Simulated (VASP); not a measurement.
Wanted: the native input for a VASP 6.6.1 run.

| Quantity | Value |
| --- | --- |
| Task | single point |
| Functional | LDA |
| Potentials or basis | VASP PAW LDA potentials, release 64 (Rh_pv) |
| Cutoff | 520 eV |
| k mesh | 22 × 22 × 22 |
| Occupations | gaussian, width 0.15 eV |
| Spin | collinear spin, ferromagnetic start |
| Starting moments | [0.375] μB |
| Fixed moment | 0.375 μB |
| Dipole correction | no |
| Further INCAR settings | ALGO = Normal; EDIFF = 1e-07; NBANDS = 18 |

The structure of Rh lies in POSCAR:

```
Rh
1.0
    0.0000000000      1.9834890697      1.9834890697
    1.9834890697      0.0000000000      1.9834890697
    1.9834890697      1.9834890697      0.0000000000
Rh
1
Direct
    0.0000000000      0.0000000000      0.0000000000
```

These files were run (other wordings do the same):

INCAR

```
PREC = Accurate
ENCUT = 520
EDIFF = 1E-7
ISMEAR = 0
SIGMA = 0.15
LREAL = F
LASPH = T
NELM = 150
ALGO = Normal
ISIF = 2
LWAVE = F
LCHARG = T
ISPIN = 2
MAGMOM = 0.375
LORBIT = 11
NUPDOWN = 0.375
LMAXMIX = 4
GGA = CA
LELF = T
LVHAR = T
NBANDS = 18
```

KPOINTS

```
Automatic mesh
0
Gamma
  22 22 22
```

Potentials or basis: VASP PAW LDA potentials, release 64 (Rh_pv).

Run with:

```bash
$ cat potpaw_LDA.64/Rh_pv/POTCAR > POTCAR
$ mpirun -np 1 vasp_std > vasp.out
```

Results of the run:

```json
{
 "Pressure": "-32.9 GPa",
 "Net moment": "0.38 μB per cell",
 "Site moments": "Rh +0.37 μB",
 "Valence electrons inside the program's atomic spheres": "Rh 13.59"
}
```

Caveat: the cell stands under tension; the total moment is fixed, so each spin has its own Fermi level and the state may be an excited one.

It took 4.2 min on 1 thread of Oxide Virtual Turin-like Processor (shared host), peak memory 0.21 GiB.
